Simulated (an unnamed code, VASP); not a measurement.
One calculation of InGaN, two programs

```
In Ga N
1.0
     2.87839    0.00000    0.00000
    -1.43920    2.49276    0.00000
     0.00000    0.00000    4.70319
In Ga N
1 1 1
Direct
  0.00000 0.00000 0.15339
  0.00000 0.00000 0.61732
  0.00000 0.00000 0.38554
```

Alike in both runs: task relaxation of cell and atoms; functional PBE; k mesh 6 × 6 × 4; occupations gaussian, width 0.1 eV; no spin polarisation.

|  | VASP | unnamed code |
| --- | --- | --- |
| version | VASP 6.6.1 | unnamed code |
| potentials or method | VASP PAW PBE potentials, release 64 (In_d, Ga_d, N) | scalar-relativistic, plane waves, PAW |
| plane-wave cutoff (eV) | 600 | 420 |
| valence electrons in the cell | 31 | 31 |

|  | VASP | unnamed code | unnamed code less VASP |
| --- | --- | --- | --- |
| gap on the k mesh at the Fermi level, each at its own relaxed structure (eV) | none | none | - |
| relaxed volume (Å³/atom) | 22.48 | 24.62 | +2.147 |
| relaxed length of the cell vector where the two differ most in proportion (Å) | 3.554 | 3.715 | +0.1608 |

A gap of «none» marks a metal or a gap that the smearing closes. One of these differences is far larger than is usual between the two programs; its cause wasn't traced.

The k mesh is coarse, so the values compare programs but aren't converged. Noted on VASP's run: the volume moved by over 15 %.

Cost of the runs:

- unnamed code: 150 s of wall time on 1 thread of an Intel Xeon at 2.5 GHz (Skylake/Cascade Lake), started by `dft run input.yaml --threads 1 --pin off --max-ram 2560MiB --backend cpu --events-out ev --progress --plain --runs-dir out`.

Each run was timed once on a shared host, so it is rough. The unnamed code's time covers its whole relaxation, of 24 steps. The unnamed code was a development build.
